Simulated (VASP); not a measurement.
The system is Cd3Br.

```
Cd Br
1.0
     4.48623    0.01080    0.00819
     0.01080    4.49824    0.00927
     0.00819    0.00927    4.50001
Cd Br
3 1
Direct
  0.98978 0.49193 0.49970
  0.50216 0.99131 0.49904
  0.50393 0.50048 0.98393
  0.00733 0.00171 0.99386
```

Base run:

- Program: VASP 6.6.1
- Functional: r2SCAN
- Potentials or basis: VASP PAW PBE potentials, release 64 (Cd, Br)
- Cutoff: 520 eV
- k mesh: 4 × 4 × 4, shifted
- Occupations: gaussian, width 0.216 eV
- Spin: no spin polarisation

Its results: band gap on the k mesh zero (an odd number of electrons rules out a gap without spin polarisation); pressure 6.5 GPa; largest force 0.150 eV/Å.

Q: The run is repeated on the same cell with these changes: further incar settings from ALGO = Normal; EDIFF = 1e-06; NBANDS = 30 to ALGO = Normal; EDIFF = 1e-06; NBANDS = 30; ISYM = 0; dispersion from none to D4. What comes out?

A: Band gap on the k mesh zero (an odd number of electrons rules out a gap without spin polarisation); pressure 5.7 GPa; largest force 0.150 eV/Å.

Caveats: the cell stands under pressure; the PAW data sets were made with another functional, which shifts forces and pressure a little.

Wall time of the runs with 4 atoms in the input: r2SCAN single point, 2.2 min; r2SCAN+D4 single point, 2.3 min. They ran on one MPI rank of Intel Xeon Platinum 8488C (Sapphire Rapids). Launch command: `mpirun -np 1 vasp_std > vasp.out`. This isn't a like-for-like benchmark. The hosts were shared with other jobs.
